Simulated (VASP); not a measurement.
Input of a VASP 6.6.1 run:

File INCAR:

```
PREC     = Accurate       # precision mode
ENCUT    = 400            # plane-wave cutoff, eV
EDIFF    = 1E-6           # SCF threshold, eV
ISMEAR   = 0              # smearing method
SIGMA    = 0.05           # smearing width, eV
LREAL    = F              # projectors in reciprocal space
LASPH    = T              # aspherical terms in the spheres
NELM     = 120            # most SCF steps
ALGO     = Normal         # electronic algorithm
ISIF     = 2              # what is computed and relaxed
LWAVE    = F              # write WAVECAR
LCHARG   = F              # write CHGCAR
LDIPOL   = T            
IDIPOL   = 3            
DIPOL    = 0.5 0.5 0.378
GGA      = PE             # functional
IVDW     = 12             # dispersion correction
NBANDS   = 26             # bands
GGA_COMPAT= F            
NELMDL   = -8
```

File KPOINTS:

```
regular mesh
0
Gamma
  9 9 1
```

The input POSCAR:

```
InP
1.0
    4.2027845881      0.0000000000      0.0000000000
   -2.1013922941      3.6397182199      0.0000000000
    0.0000000000      0.0000000000     18.5084778349
In P
2 2
Direct
    0.3333333333      0.6666666667      0.2703754983
    0.0000000000      1.0000000000      0.5126557635
    0.6666666667      0.3333333333      0.2431318253
    0.3333333333      0.6666666667      0.4854120905
```

Potentials or basis: VASP PAW PBE potentials, release 64 (In_d, P).

Launch:

```bash
$ cat potpaw_PBE.64/In_d/POTCAR potpaw_PBE.64/P/POTCAR > POTCAR
$ mpirun -np 1 vasp_std > vasp.out
```

(1) Predict the dispersion energy per atom.

(2) What does it give for the band gap on the k mesh?

(3) Predict the largest force.

## Answers

(1) -0.171 eV.

(2) 0.09 eV (least direct gap 0.23 eV).

(3) 0.187 eV/Å.

Caveat: semilocal functionals underestimate gaps, and a narrow one can read as zero; spin-orbit coupling is left out, which moves the levels of the heavy elements.

The PBE+D3(BJ) single point behind this (4 atoms in its input) needed 77 s on one MPI rank of Intel Xeon Platinum 8488C (Sapphire Rapids). The host was shared, so the time is rough.
